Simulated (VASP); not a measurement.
Write the native input for VASP 6.6.1 that does the following.

- Task: relaxation of cell and atoms
- Functional: PBE
- Potentials or basis: VASP PAW PBE potentials, release 64 (Zn, Cd, Se)
- Cutoff: 600 eV
- k mesh: 6 × 6 × 6
- Occupations: gaussian, width 0.1 eV
- Spin: no spin polarisation
- Dipole correction: no
- Further INCAR settings: ALGO = Normal; EDIFF = 1e-07; IBRION = 2; EDIFFG = -0.04; NSW = 90; ISIF = 3

The structure of Zn2CdSe3 lies in POSCAR:

```
Zn2CdSe3
1.0
   -2.0113301300      2.0113301300      8.5333510600
    2.0113301300     -2.0113301300      8.5333510600
    2.0113301300      2.0113301300     -8.5333510600
Zn Cd Se
2 1 3
Direct
    0.6666666700      0.6666666700      0.0000000000
    0.3333333300      0.3333333300      0.0000000000
    0.0000000000      0.0000000000      0.0000000000
    0.5833333300      0.0833333300      0.5000000000
    0.2500000000      0.7500000000      0.5000000000
    0.9166666700      0.4166666700      0.5000000000
```

The input as run:

INCAR

```
SYSTEM = Zn2CdSe3
  PREC = Accurate
  ENCUT = 600
  EDIFF = 1E-7
  ISMEAR = 0
  SIGMA = 0.1
  LREAL = .FALSE.
  LASPH = .TRUE.
  NELM = 60
  ALGO = Normal
  ISIF = 3
  LWAVE = .FALSE.
  LCHARG = .FALSE.
  GGA = PE
  IBRION = 2
  NSW = 90
  EDIFFG = -0.04
```

KPOINTS

```
Automatic mesh
0
G
  6 6 6
  0 0 0
```

Potentials or basis: VASP PAW PBE potentials, release 64 (Zn, Cd, Se).

Command:

```console
$ cat potpaw_PBE.64/Zn/POTCAR potpaw_PBE.64/Cd/POTCAR potpaw_PBE.64/Se/POTCAR > POTCAR
$ mpirun -np 1 vasp_std > vasp.out
```

It gave:

The relaxed volume is 25.53 Å³/atom and the relaxed cell is a = 9.360 Å, b = 9.360 Å, c = 9.360 Å, α = 154.37°, β = 154.37°, γ = 36.56°. The space group after relaxing (to 0.1 Å) is I-4m2 (No. 119) and the energy gained by relaxing is 108.8 meV/atom. The ionic steps are 8. The pressure after relaxing is 0.1 GPa and the largest force after relaxing is 0.026 eV/Å. The band gap on the k mesh is 0.82 eV.

Run time: 38 min on 1 thread of AMD EPYC 9R45 96-Core Processor (Zen 5), with other jobs on the host, peak memory 0.9 GiB.
